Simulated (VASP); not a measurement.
The system is Ga3Se.

```
Se Ga
1.0
     4.43246    0.00000    0.00000
     0.00000    4.43246    0.00000
     0.00000    0.00000    4.43246
Se Ga
1 3
Cartesian
  0.0042 0.0104 0.0121
  2.2707 2.1785 -0.0018
  2.2445 0.0052 2.2030
  0.0223 2.2095 2.1762
```

This cell differs from its parent crystal: atoms moved at random.

Base run:

| Item | Value |
| --- | --- |
| Program | VASP 6.6.1 |
| Functional | PBE |
| Potentials or basis | VASP PAW PBE potentials, release 64 (Se, Ga_d) |
| Cutoff | 520 eV |
| k mesh | 6 × 6 × 6 |
| Occupations | fermi-dirac, width 0.05 eV |
| Spin | no spin polarisation |

Its results: pressure -0.4 GPa; largest force 0.084 eV/Å.

Problem. The run is repeated on the same cell with these changes: functional from PBE to PBEsol; further incar settings from ALGO = Normal; EDIFF = 1e-06; NBANDS = 30 to ALGO = Normal; EDIFF = 1e-07; NBANDS = 30. What comes out?

Solution. Pressure -3.5 GPa; largest force 0.071 eV/Å.

Caveats: the PAW data sets were made with another functional, which shifts forces and pressure a little (some runs).

Wall time of the runs with 4 atoms in the input: PBE single point, 2.1 min on one MPI rank of AMD EPYC 9R45 (Zen 5); PBEsol single point, 6.5 min on one MPI rank of Intel Xeon Platinum 8488C (Sapphire Rapids). Launch command: `mpirun -np 1 vasp_std > vasp.out`. Each time covers all that its run computed. The hosts were shared with other jobs.
